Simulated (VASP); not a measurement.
Input of a VASP 6.6.1 run:

INCAR

```
  ALGO = Normal
  EDIFF = 1E-6
  ENCUT = 500
  GGA = PS
  GGA_COMPAT = False
  ISIF = 2
  ISMEAR = 0
  ISPIN = 2
  LASPH = True
  LCHARG = False
  LMAXMIX = 4
  LORBIT = 11
  LREAL = False
  LWAVE = False
  MAGMOM = 1 0 0 0
  NBANDS = 34
  NELM = 200
  PREC = Accurate
  SIGMA = 0.1
```

The input KPOINTS:

```
k-points
0
Gamma
  10 10 10
```

File POSCAR:

```
MoPt3
1.0
    3.8704376583      0.0000000000      0.0000000000
    0.0000000000      3.8704376583      0.0000000000
    0.0000000000      0.0000000000      3.8704376583
Mo Pt
1 3
Direct
    0.0000000000      0.0000000000      0.0000000000
    0.5000000000      0.5000000000      0.0000000000
    0.5000000000      0.0000000000      0.5000000000
    0.0000000000      0.5000000000      0.5000000000
```

Potentials or basis: VASP PAW PBE potentials, release 64 (Mo_sv, Pt).

Run with:

```console
$ cat potpaw_PBE.64/Mo_sv/POTCAR potpaw_PBE.64/Pt/POTCAR > POTCAR
$ mpirun -np 1 vasp_std > vasp.out
```

Question: Predict the net moment.

Answer: 1.17 μB per cell.

Question: What does it give for the site moments?

Answer: Mo +0.85; Pt +0.08 μB.

Question: Predict the pressure.

Answer: 11.8 GPa.

Caveat: the cell stands under pressure; the PAW data sets were made with another functional, which shifts forces and pressure a little.

The PBEsol single point behind this (4 atoms in its input) needed 3.5 min on one MPI rank of virtual AMD Turin. The host was shared, so the time is rough.
